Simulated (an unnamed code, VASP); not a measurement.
This is a calculation of RbBr for the unnamed code.

The input input.yaml:

```yaml
crystal:
  lattice:
    - [0.0, 3.3570415946, 3.3570415946]
    - [3.3570415946, 0.0, 3.3570415946]
    - [3.3570415946, 3.3570415946, 0.0]
  atoms:
    - { symbol: Rb, position: [0.0, 0.0, 0.0] }
    - { symbol: Br, position: [0.5, 0.5, 0.5] }
hamiltonian:
  xc: lda
  pseudopotentials: { kind: paw }
kpoints:
  mp_grid: { grid: [7, 7, 7] }
scf:
  occupations: { method: fermi_dirac, width: 0.05 }
output:
  forces: true
  stress: true
  eigenvalues: true
```

Potentials or basis: unnamed-code PAW.

Launch:

```console
$ dft run input.yaml --threads 1 --pin off --max-ram 3584MiB --backend cpu --events-out ev --progress --plain --runs-dir out
```

Task: Translate it to VASP 6.6.1. Potentials there: VASP PAW LDA potentials, release 64 (Rb_sv, Br).

Result: As run (the cutoff follows the program's own potentials):

Contents of INCAR:

```
PREC     = Accurate       # precision mode
ENCUT    = 500            # plane-wave cutoff, eV
EDIFF    = 1E-6           # SCF threshold, eV
ISMEAR   = -1             # smearing method
SIGMA    = 0.05           # smearing width, eV
LREAL    = F              # projectors in reciprocal space
LASPH    = T              # aspherical terms in the spheres
NELM     = 120            # most SCF steps
ALGO     = Normal         # electronic algorithm
ISIF     = 2              # what is computed and relaxed
LWAVE    = F              # write WAVECAR
LCHARG   = F              # write CHGCAR
NBANDS   = 15             # bands
GGA_COMPAT= F
```

Contents of KPOINTS:

```
Automatic mesh
0
Gamma
  7 7 7
```

File POSCAR:

```
RbBr
1.0
    0.0000000000      3.3570415946      3.3570415946
    3.3570415946      0.0000000000      3.3570415946
    3.3570415946      3.3570415946      0.0000000000
Rb Br
1 1
Direct
    0.0000000000      0.0000000000      0.0000000000
    0.5000000000      0.5000000000      0.5000000000
```

Potentials or basis: VASP PAW LDA potentials, release 64 (Rb_sv, Br).

Command:

```sh
$ cat potpaw_LDA.64/Rb_sv/POTCAR potpaw_LDA.64/Br/POTCAR > POTCAR
$ mpirun -np 1 vasp_std > vasp.out
```

Both were run:

|  | VASP | unnamed code | unnamed code less VASP |
| --- | --- | --- | --- |
| gap on the k mesh at the Fermi level (eV) | 4.11 | 4.10 | -0.010 |
| least direct gap on the mesh (eV) | 4.11 | 4.10 | -0.010 |
| pressure (GPa) | -0.3 | -0.4 | -0.06 |

LDA's correlation is that of Perdew and Zunger in VASP and of Perdew and Wang (1992) in the unnamed code.

Noted on the unnamed code's run: odd divisions of the mesh miss points on the zone boundary, where band edges often lie, so the gap on the mesh can be too wide.

Run times:

|  | unnamed code | VASP |
| --- | --- | --- |
| wall time | 1.2 s | not given |
| run on | 1 thread | 1 core |
| processor | Intel Xeon at 2.3 GHz | Intel Xeon Platinum 8375C (Ice Lake) |
| launch command | `dft run input.yaml --threads 1 --pin off --max-ram 3584MiB --backend cpu --events-out ev --progress --plain --runs-dir out` | `mpirun -np 1 vasp_std > vasp.out` |

Each run was timed once on a shared host, so it is rough. A time includes anything else that the run computed. The unnamed code was a development build. These times show the scale of the cost.
